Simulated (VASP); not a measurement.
# Si (Fd-3m) in VASP: single point with PBE

Aim: the single point of Si with PBE.

Everything below comes from runs of VASP 6.6.1. Logs are shortened: lines on timing, memory, paths and dates and some standing lists are left out, and cuts for length are marked.

### Step 1. The cell of the first run

The structure is cubic, space group Fd-3m (No. 227). Conventional cell: a = 5.470 Å, b = 5.470 Å, c = 5.470 Å, α = 90.00°, β = 90.00°, γ = 90.00°. Si (site symmetry -43m) has 4 Si at 2.37 Å within 3.1 Å.

### Step 2. Single point, PBE

Input file INCAR:

```
  PREC = Accurate
  ENCUT = 500
  EDIFF = 1E-6
  ISMEAR = 0
  SIGMA = 0.1
  LREAL = False
  LASPH = True
  NELM = 120
  ALGO = Normal
  ISIF = 2
  LWAVE = False
  LCHARG = False
  GGA = PE
  NBANDS = 16
  GGA_COMPAT = False
```

Input file KPOINTS:

```
regular mesh
0
Gamma
  6 6 4
```

Input file POSCAR:

```
Si
1.0
    3.8676348618      0.0000000000      0.0000000000
    0.0000000000      3.8676348618      0.0000000000
    0.0000000000      0.0000000000      5.4696616612
Si
4
Direct
    0.0000000000      0.0000000000      0.0000000000
    0.0000000000      0.5000000000      0.2500000000
    0.5000000000      0.5000000000      0.5000000000
    0.5000000000      1.0000000000      0.7500000000
```

Potentials or basis: VASP PAW PBE potentials, release 64 (Si).

The run is started by

```console
cat potpaw_PBE.64/Si/POTCAR > POTCAR
mpirun -np 1 vasp_std > vasp.out
```

OUTCAR:

```text
PREC = Accurate
   ENCUT = 500
   EDIFF = 1E-6
   ISMEAR = 0
   LREAL = False
   LASPH = True
   NELM = 120
   ISIF = 2
   GGA = PE

 ion  position               nearest neighbor table
   1  0.000  0.000  0.000-   2 2.37   4 2.37   2 2.37   4 2.37
   2  0.000  0.500  0.250-   1 2.37   3 2.37   1 2.37   3 2.37
   3  0.500  0.500  0.500-   2 2.37   4 2.37   4 2.37   2 2.37
   4  0.500  0.000  0.750-   1 2.37   3 2.37   3 2.37   1 2.37

  LATTYP: Found a simple tetragonal cell.
 ALAT       =     3.8676348618
 C/A-ratio  =     1.4142135586

  Lattice vectors:

 A1 = (   3.8676348618,   0.0000000000,   0.0000000000)
 A2 = (   0.0000000000,   3.8676348618,   0.0000000000)
 A3 = (   0.0000000000,   0.0000000000,   5.4696616612)

Analysis of symmetry for initial positions (statically):
=====================================================================
 Subroutine PRICEL returns following result:

  LATTYP: Found a face centered cubic cell.
 ALAT       =     5.4696616685

  Lattice vectors:

 A1 = (  -1.9338174309,  -1.9338174309,  -2.7348308306)
 A2 = (   1.9338174309,  -1.9338174309,  -2.7348308306)
 A3 = (   0.0000000000,  -3.8676348618,   0.0000000000)

   2 primitive cells build up your supercell.

 Routine SETGRP: Setting up the symmetry group for a
 simple tetragonal supercell.

 Subroutine GETGRP returns: Found 16 space group operations
 (whereof  8 operations were pure point group operations)
 out of a pool of 16 trial point group operations.

The static configuration has the point symmetry D_2d.
 The point group associated with its full space group is D_4h.

Analysis of symmetry for dynamics (positions and initial velocities):
=====================================================================
 Subroutine PRICEL returns following result:

  LATTYP: Found a face centered cubic cell.
 ALAT       =     5.4696616685

  Lattice vectors:

 A1 = (  -1.9338174309,  -1.9338174309,  -2.7348308306)
 A2 = (   1.9338174309,  -1.9338174309,  -2.7348308306)
 A3 = (   0.0000000000,  -3.8676348618,   0.0000000000)

   2 primitive cells build up your supercell.

 Routine SETGRP: Setting up the symmetry group for a
 simple tetragonal supercell.

 Subroutine GETGRP returns: Found 16 space group operations
 (whereof  8 operations were pure point group operations)
 out of a pool of 16 trial point group operations.

The dynamic configuration has the point symmetry D_2d.
 The point group associated with its full space group is D_4h.

 Subroutine INISYM returns: Found 16 space group operations
 (whereof  8 operations are pure point group operations),
 and found     2 'primitive' translations

----------------------------------------------------------------------------------------

                                     Primitive cell

  volume of cell :      40.9092

  direct lattice vectors                    reciprocal lattice vectors
    -1.933817431 -1.933817431 -2.734830831    -0.258555948  0.000000000 -0.182826665
     1.933817431 -1.933817431 -2.734830831     0.258555948  0.000000000 -0.182826665
     0.000000000 -3.867634862  0.000000000     0.000000000 -0.258555948  0.182826665

  length of vectors
     3.867634857  3.867634857  3.867634862     0.316665072  0.316665072  0.316665072

  position of ions in fractional coordinates (direct lattice)
     0.000000000  0.000000000  0.000000000
     0.750000000  0.750000000  0.750000000

  ion indices of the primitive-cell ions
   primitive index   ion index
                 1           1
                 2           2

----------------------------------------------------------------------------------------

 KPOINTS: regular mesh

Automatic generation of k-mesh.
 Grid dimensions read from file:
 generate k-points for:    6    6    4

 Generating k-lattice:

  Cartesian coordinates                     Fractional coordinates (reciprocal lattice)
     0.043092658  0.000000000  0.000000000     0.166666667  0.000000000  0.000000000
     0.000000000  0.043092658  0.000000000     0.000000000  0.166666667  0.000000000
     0.000000000  0.000000000  0.045706666     0.000000000  0.000000000  0.250000000

  Length of vectors
     0.043092658  0.043092658  0.045706666

  Shift w.r.t. Gamma in fractional coordinates (k-lattice)
     0.000000000  0.000000000  0.000000000

 Subroutine IBZKPT returns following result:
 ===========================================

 Found     30 irreducible k-points:

 Following reciprocal coordinates:
            Coordinates               Weight
  0.000000  0.000000  0.000000      1.000000
  0.166667  0.000000  0.000000      4.000000
  0.333333  0.000000  0.000000      4.000000
  0.500000  0.000000  0.000000      2.000000
  0.166667  0.166667  0.000000      4.000000
  0.333333  0.166667  0.000000      8.000000
[... 16 lines left out ...]
  0.333333  0.000000  0.500000      4.000000
  0.500000  0.000000  0.500000      2.000000
 [... further k-points ...]
   k-points           NKPTS =     30   k-points in BZ     NKDIM =     30   number of bands    NBANDS=     16
   number of dos      NEDOS =    301   number of ions     NIONS =      4
   total plane-waves  NPLWV =  31360
   dimension x,y,z NGX =    28 NGY =   28 NGZ =   40
   dimension x,y,z NGXF=    56 NGYF=   56 NGZF=   80
   ions per type =               4
   NGX,Y,Z   is equivalent  to a cutoff of  12.04, 12.04, 12.16 a.u.
   NGXF,Y,Z  is equivalent  to a cutoff of  24.07, 24.07, 24.32 a.u.
 SYSTEM =  unknown system
   PREC   = accura    normal or accurate (medium, high low for compatibility)
   ISTART =      0    job   : 0-new  1-cont  2-samecut
   ICHARG =      2    charge: 1-file 2-atom 10-const
   ISPIN  =      1    spin polarized calculation?
   LNONCOLLINEAR =      F non collinear calculations
   LSORBIT =      F    spin-orbit coupling
   LASPH  =      T    aspherical Exc in radial PAW
   ENCUT  =  500.0 eV  36.75 Ry    6.06 a.u.   7.05  7.05  9.97*2*pi/ulx,y,z
   NELM   =    120;   NELMIN=  2; NELMDL= -5     # of ELM steps
   EDIFF  = 0.1E-05   stopping-criterion for ELM
   LREAL  =      F    real-space projection
   EDIFFG = 0.1E-04   stopping-criterion for IOM
   NSW    =      0    number of steps for IOM
   IBRION =     -1    ionic relax: 0-MD 1-quasi-New 2-CG
   NFREE  =      0    steps in history (QN), initial steepest desc. (CG)
   ISIF   =      2    stress and relaxation
   ISYM   =      2    0-nonsym 1-usesym 2-fastsym
   POTIM  = 0.5000    time-step for ionic-motion
   TEBEG  =    0.0;   TEEND  =   0.0 temperature during run
   PSTRESS=    0.0 pullay stress
   NELECT =      16.0000    total number of electrons
   NUPDOWN=      -1.0000    fix difference up-down
   EMIN   =  10.00;   EMAX   =-10.00  energy-range for DOS
   EFERMI =   0.00;   METHOD = LEGACY
   ISMEAR =     0;   SIGMA  =   0.10  broadening in eV -4-tet -1-fermi 0-gaus
   EFERMI_NEDOS =   21; number of points for ismear=-14 and -15
   IALGO  =     38    algorithm
   IMIX   =      4    mixing-type and parameters
     AMIX     =   0.40;   BMIX     =  1.00
     AMIX_MAG =   1.60;   BMIX_MAG =  1.00
  volume/ion in A,a.u.               =      20.45       138.03
  Fermi-wavevector in a.u.,A,eV,Ry     =   0.950235  1.795684 12.285334  0.902947
  Thomas-Fermi vector in A             =   2.078593
   LORBIT       =      0    0 simple, 1 ext, 2 COOP (PROOUT), +10 PAW based schemes
   GGA     = PE    functional components
   LHFCALC =     F    Hartree Fock is set to
   AEXX    =    0.0000 exact exchange contribution
   IVDW    =     0    specifies the selected vdW correction
   LEPSILON=     F    determine dielectric tensor
   LRPA    =     F    only Hartree local field effects (RPA)
 non-spin polarized calculation
 Gauss-broadening in eV      SIGMA  =   0.10
  energy-cutoff  :      500.00
  volume of cell :       81.82
 maximum number of plane-waves:      2112
   NGX = 15   NGY = 15   NGZ = 19

 number of electron      15.9999996 magnetization

 Free energy of the ion-electron system (eV)
  ---------------------------------------------------
  ext. energy  EPLUGINS =         0.00000000
  ---------------------------------------------------
  free energy    TOTEN  =       -21.68324428 eV

  energy without entropy =      -21.68324424  energy(sigma->0) =      -21.68324426

 E-fermi :   5.9415     XC(G=0):  -9.3240

 val. band max:        5.6135999169   @ k =   0.0000   0.0000   0.0000
 cond. band min:       6.2635796544   @ k =   0.0000   0.0000   0.2500
 fundamental gap:      0.6499797374
 Fermi energy:         5.9415036071

 k-point     1 :       0.0000    0.0000    0.0000
  band No.  band energies     occupation
      1      -6.1982      2.00000
      2      -2.1314      2.00000
      3      -2.1314      2.00000
      4       2.8204      2.00000
      5       2.8204      2.00000
      6       5.6132      2.00000
[... 8 lines left out ...]
     15      13.3213      0.00000
     16      13.3248      0.00000

 k-point     2 :       0.1667    0.0000    0.0000
  band No.  band energies     occupation
      1      -5.9607      2.00000
      2      -2.2756      2.00000
      3      -1.8722      2.00000
      4       1.8584      2.00000
      5       3.0094      2.00000
      6       4.0243      2.00000
[... 8 lines left out ...]
     15      12.4414      0.00000
     16      13.1658      0.00000

 k-point     3 :       0.3333    0.0000    0.0000
  band No.  band energies     occupation
      1      -5.2667      2.00000
      2      -3.0029      2.00000
      3      -1.0988      2.00000
      4       1.3047      2.00000
      5       1.9168      2.00000
      6       3.2571      2.00000
[... 8 lines left out ...]
     15      11.7348      0.00000
     16      12.0188      0.00000
[... 362 lines left out ...]
 k-point    23 :       0.3333    0.0000    0.5000
  band No.  band energies     occupation
      1      -4.3590      2.00000
      2      -4.3590      2.00000
      3      -0.4043      2.00000
      4      -0.4043      2.00000
      5       4.0589      2.00000
      6       4.0589      2.00000
[... 8 lines left out ...]
     15      12.5769      0.00000
     16      12.5769      0.00000

 k-point    24 :       0.5000    0.0000    0.5000
  band No.  band energies     occupation
      1      -3.9206      2.00000
      2      -3.9206      2.00000
      3      -1.2533      2.00000
      4      -1.2533      2.00000
      5       4.4352      2.00000
      6       4.4352      2.00000
[... 8 lines left out ...]
     15      13.3136      0.00000
     16      13.3136      0.00000

 [... further k-points ...]

------------------------ aborting loop because EDIFF is reached ----------------------------------------

  FORCE on cell =-STRESS in cart. coord.  units (eV):
  Direction    XX          YY          ZZ          XY          YZ          ZX
  --------------------------------------------------------------------------------------
  -------------------------------------------------------------------------------------
  Total        0.0301773      0.0301773     -0.0984386      0.0000000      0.0000000      0.0000000
  in kB        0.5909345      0.5909345     -1.9276347      0.0000000      0.0000000      0.0000000
  external PRESSURE =      -0.2485886 kB  Pullay stress =       0.0000000 kB

 VOLUME and BASIS-vectors are now :
 -----------------------------------------------------------------------------
  energy-cutoff  :      500.00
  volume of cell :       81.82
      direct lattice vectors                 reciprocal lattice vectors
     3.867634862  0.000000000  0.000000000     0.258555948  0.000000000  0.000000000
     0.000000000  3.867634862  0.000000000     0.000000000  0.258555948  0.000000000
     0.000000000  0.000000000  5.469661661     0.000000000  0.000000000  0.182826665

 POSITION                                       TOTAL-FORCE (eV/Angst)
 -----------------------------------------------------------------------------------
      0.00000      0.00000      0.00000        -0.000000      0.000000      0.000000
      0.00000      1.93382      1.36742        -0.000000     -0.000000     -0.000000
      1.93382      1.93382      2.73483         0.000000      0.000000      0.000000
      1.93382      0.00000      4.10225        -0.000000     -0.000000      0.000000
 -----------------------------------------------------------------------------------
    total drift:                               -0.000000      0.000000      0.000000

  FREE ENERGIE OF THE ION-ELECTRON SYSTEM (eV)
  ---------------------------------------------------
  free  energy   TOTEN  =       -21.6832442845 eV

  energy  without entropy=      -21.6832442350  energy(sigma->0) =      -21.68324426
```

It took 23 s on 1 thread of Intel Xeon 8481C, shared host; peak memory 0.18 GiB.

What came out:

| Property | Result |
| --- | --- |
| Free energy | -21.6832 eV |
| Pressure | 0.0 GPa |
| Band gap on the k mesh | 0.65 eV |

Levels at points of the mesh, in eV from the valence-band top:
| k point | band 6 | band 7 | band 8 | band 9 | band 10 | band 11 |
| --- | --- | --- | --- | --- | --- | --- |
| (0.00, 0.00, 0.00) | 0.00 | 0.00 | 0.00 | 0.75 | 0.75 | 2.56 |
| (0.50, 0.00, 0.00) | -3.67 | -1.30 | -1.30 | 2.44 | 2.44 | 4.75 |
| (0.50, 0.50, 0.00) | -2.79 | -2.79 | -2.79 | 0.75 | 0.75 | 0.75 |
| (0.00, 0.00, 0.50) | -1.85 | -1.85 | -1.85 | 1.15 | 1.15 | 3.13 |
| (0.50, 0.00, 0.50) | -1.18 | -1.18 | -1.18 | 1.46 | 1.46 | 3.35 |
| (0.50, 0.50, 0.50) | -3.76 | -3.76 | -3.76 | 4.27 | 4.27 | 4.27 |

A k mesh can miss the band edges.
